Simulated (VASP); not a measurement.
# PbSe (Fm-3m) in VASP: vibrations by perturbation theory with PBEsol

Aim: the vibrations by perturbation theory of PbSe with PBEsol.

All numbers are computed with VASP 6.6.1; they aren't measurements. Logs are shortened: lines on timing, memory, paths and dates and some standing lists are left out, and cuts for length are marked.

**1. The cell of the first run**

Symmetry: Fm-3m, No. 225, cubic system. The conventional cell has a = 6.103 Å, b = 6.103 Å, c = 6.103 Å, α = 90.00°, β = 90.00°, γ = 90.00°. Pb (site symmetry m-3m) has 6 Se at 3.05 Å within 4.0 Å. Within 4.0 Å of Se (site symmetry m-3m) lie 6 Pb at 3.05 Å.

**2. Vibrations by perturbation theory, PBEsol**

INCAR

```
SYSTEM = PbSe
ALGO = Normal ; EDIFF = 1E-8
ENCUT = 520 ; GGA = PS
IBRION = 8 ; ISIF = 2
ISMEAR = 0 ; LASPH = .True.
LCHARG = .True. ; LREAL = .False.
LWAVE = .False. ; NBANDS = 17
NELM = 60 ; NSW = 1
PREC = Accurate ; SIGMA = 0.01
```

KPOINTS

```
k-points
0
Gamma
  10 10 10
  0 0 0
```

POSCAR

```
PbSe
1.0
    0.0000000000      3.0515521522      3.0515521522
    3.0515521522      0.0000000000      3.0515521522
    3.0515521522      3.0515521522      0.0000000000
Pb Se
1 1
Direct
    0.0000000000      0.0000000000      0.0000000000
    0.5000000000      0.5000000000      0.5000000000
```

Potentials or basis: VASP PAW PBE potentials, release 64 (Pb_d, Se).

On the command line:

```
cat potpaw_PBE.64/Pb_d/POTCAR potpaw_PBE.64/Se/POTCAR > POTCAR
mpirun -np 1 vasp_std > vasp.out
```

OUTCAR:

```text
SYSTEM = PbSe
   EDIFF = 1E-8
   ENCUT = 520
   GGA = PS
   IBRION = 8
   ISIF = 2
   ISMEAR = 0
   LASPH = .True.
   LREAL = .False.
   NELM = 60
   NSW = 1
   PREC = Accurate

 ion  position               nearest neighbor table
   1  0.000  0.000  0.000-   2 3.05   2 3.05   2 3.05   2 3.05   2 3.05   2 3.05
   2  0.500  0.500  0.500-   1 3.05   1 3.05   1 3.05   1 3.05   1 3.05   1 3.05

  LATTYP: Found a face centered cubic cell.
 ALAT       =     6.1031043044

  Lattice vectors:

 A1 = (   0.0000000000,   3.0515521522,   3.0515521522)
 A2 = (   3.0515521522,   0.0000000000,   3.0515521522)
 A3 = (   3.0515521522,   3.0515521522,   0.0000000000)

Analysis of symmetry for initial positions (statically):
=====================================================================
 Subroutine PRICEL returns:
 Original cell was already a primitive cell.

 Routine SETGRP: Setting up the symmetry group for a
 face centered cubic supercell.

 Subroutine GETGRP returns: Found 48 space group operations
 (whereof 48 operations were pure point group operations)
 out of a pool of 48 trial point group operations.

The static configuration has the point symmetry O_h .

Analysis of symmetry for dynamics (positions and initial velocities):
=====================================================================
 Subroutine PRICEL returns:
 Original cell was already a primitive cell.

 Routine SETGRP: Setting up the symmetry group for a
 face centered cubic supercell.

 Subroutine GETGRP returns: Found 48 space group operations
 (whereof 48 operations were pure point group operations)
 out of a pool of 48 trial point group operations.

The dynamic configuration has the point symmetry O_h .

 Subroutine INISYM returns: Found 48 space group operations
 (whereof 48 operations are pure point group operations),
 and found     1 'primitive' translations
[... 641 lines left out ...]
  in kB       -0.0370889     -0.0370889     -0.0370889      0.0000000      0.0000000     -0.0000000
  external PRESSURE =      -0.0370889 kB  Pullay stress =       0.0000000 kB

 VOLUME and BASIS-vectors are now :
 -----------------------------------------------------------------------------
  energy-cutoff  :      520.00
  volume of cell :       56.83
      direct lattice vectors                 reciprocal lattice vectors
     0.000000000  3.051552152  3.051552152    -0.163851042  0.163851042  0.163851042
     3.051552152  0.000000000  3.051552152     0.163851042 -0.163851042  0.163851042
     3.051552152  3.051552152  0.000000000     0.163851042  0.163851042 -0.163851042

 POSITION                                       TOTAL-FORCE (eV/Angst)
 -----------------------------------------------------------------------------------
      0.00000      0.00000      0.00000        -0.000000      0.000000     -0.000000
      3.05155      3.05155      3.05155         0.000000     -0.000000      0.000000
 -----------------------------------------------------------------------------------
    total drift:                                0.000000     -0.000000     -0.000000

  FREE ENERGIE OF THE ION-ELECTRON SYSTEM (eV)
  ---------------------------------------------------
  free  energy   TOTEN  =        -8.9166522896 eV

  energy  without entropy=       -8.9166522896  energy(sigma->0) =       -8.91665229

[... ionic steps 2 to 3 ...]

--------------------------------------- Ionic step        4  -------------------------------------------

------------------------ aborting loop because EDIFF is reached ----------------------------------------

[... ionic steps 5 to 6 ...]

--------------------------------------- Ionic step        7  -------------------------------------------

 Free energy of the ion-electron system (eV)
  ---------------------------------------------------
  ---------------------------------------------------
  free energy    TOTEN  =        -0.08476920 eV

  energy without entropy =       -0.08476920

------------------------ aborting loop because EDIFF is reached ----------------------------------------

 INTERNAL STRAIN TENSOR  FOR ION    2  DIRECTION 1   (eV/Angst):
 -----------------------------------------------------------------------------
    -0.00864  0.00000 -0.00000
     0.00000  0.00740 -0.00000
    -0.00000 -0.00000  0.00740

 INTERNAL STRAIN TENSOR FOR ION    2 for displacements in x,y,z  (eV/Angst):
          X           Y           Z          XY          YZ          ZX
  --------------------------------------------------------------------------------
  x     0.00000     0.00000     0.00000     0.00000     0.00000     0.00000
  y     0.00000     0.00000     0.00000     0.00000     0.00000     0.00000
  z     0.00000     0.00000     0.00000     0.00000     0.00000     0.00000

 SECOND DERIVATIVES (NOT SYMMETRIZED)
 ------------------------------------
               1X          1Y          1Z          2X          2Y          2Z
  1X    -0.457909    0.000000    0.000000    0.457909    0.000000    0.000000
  1Y     0.000000   -0.457909    0.000000    0.000000    0.457909    0.000000
  1Z     0.000000    0.000000   -0.457909    0.000000    0.000000    0.457909
  2X     0.453910    0.000000    0.000000   -0.453910    0.000000    0.000000
  2Y     0.000000    0.453910    0.000000    0.000000   -0.453910    0.000000
  2Z     0.000000    0.000000    0.453910    0.000000    0.000000   -0.453910

 Eigenvectors and eigenvalues of the dynamical matrix
 ----------------------------------------------------

   1 f  =    1.394664 THz     8.762934 2PiTHz   46.520994 cm-1     5.767865 meV
             X         Y         Z           dx          dy          dz
      0.000000  0.000000  0.000000    -0.526960    0.000000    0.000000
      3.051552  3.051552  3.051552     0.849890    0.000000    0.000000
[... 21 lines left out ...]
   6 f/i=    0.002739 THz     0.017212 2PiTHz    0.091377 cm-1     0.011329 meV
             X         Y         Z           dx          dy          dz
      0.000000  0.000000  0.000000     0.000000   -0.620358   -0.580920
      3.051552  3.051552  3.051552     0.000000   -0.384643   -0.360190

--------------------------------------------------------------------------------------------------------

 ELASTIC MODULI CONTR FROM IONIC RELAXATION (kBar)
 Direction    XX          YY          ZZ          XY          YZ          ZX
 --------------------------------------------------------------------------------
 XX           0.0000      0.0000      0.0000      0.0000      0.0000      0.0000
 YY           0.0000      0.0000      0.0000      0.0000      0.0000      0.0000
 ZZ           0.0000      0.0000      0.0000      0.0000      0.0000      0.0000
 XY           0.0000      0.0000      0.0000      0.0000      0.0000      0.0000
 YZ           0.0000      0.0000      0.0000      0.0000      0.0000      0.0000
 ZX           0.0000      0.0000      0.0000      0.0000      0.0000      0.0000
 --------------------------------------------------------------------------------
```

OSZICAR:

```text
N       E                     dE             d eps       ncg     rms          rms(c)
DAV:   1     0.154173463080E+03    0.15417E+03   -0.95085E+03  1614   0.120E+03
DAV:   2     0.226243697379E+01   -0.15191E+03   -0.14636E+03  1657   0.305E+02
DAV:   3    -0.891579482793E+01   -0.11178E+02   -0.11086E+02  2093   0.880E+01
DAV:   4    -0.916934242080E+01   -0.25355E+00   -0.25330E+00  1933   0.148E+01
[... 42 lines left out ...]
RMM:   7    -0.847712458672E-01   -0.26774E-05   -0.13045E-07  6592   0.264E-03    0.572E-04
RMM:   8    -0.847693640053E-01    0.18819E-05   -0.34715E-09  6516   0.102E-03    0.877E-05
RMM:   9    -0.847691974946E-01    0.16651E-06    0.15834E-08  6766   0.463E-04    0.492E-05
RMM:  10    -0.847691981885E-01   -0.69384E-09    0.18060E-08  6858   0.231E-04    0.188E-05
 Linear response finished
```

Wall time 11 min (1 thread of Intel Xeon 8259CL, shared host); peak memory 0.36 GiB.

Results:

* Highest phonon frequency at Γ, LO-TO splitting left out: 47 cm⁻¹

Phonon frequencies in cm⁻¹ (negative: imaginary):
| q point | frequencies |
| --- | --- |
| (0.000, 0.000, 0.000) | 0 0 0 47 47 47 |

Caveat: the PAW data sets were made with another functional, which shifts forces and pressure a little; spin-orbit coupling is left out, which moves the levels of the heavy elements.
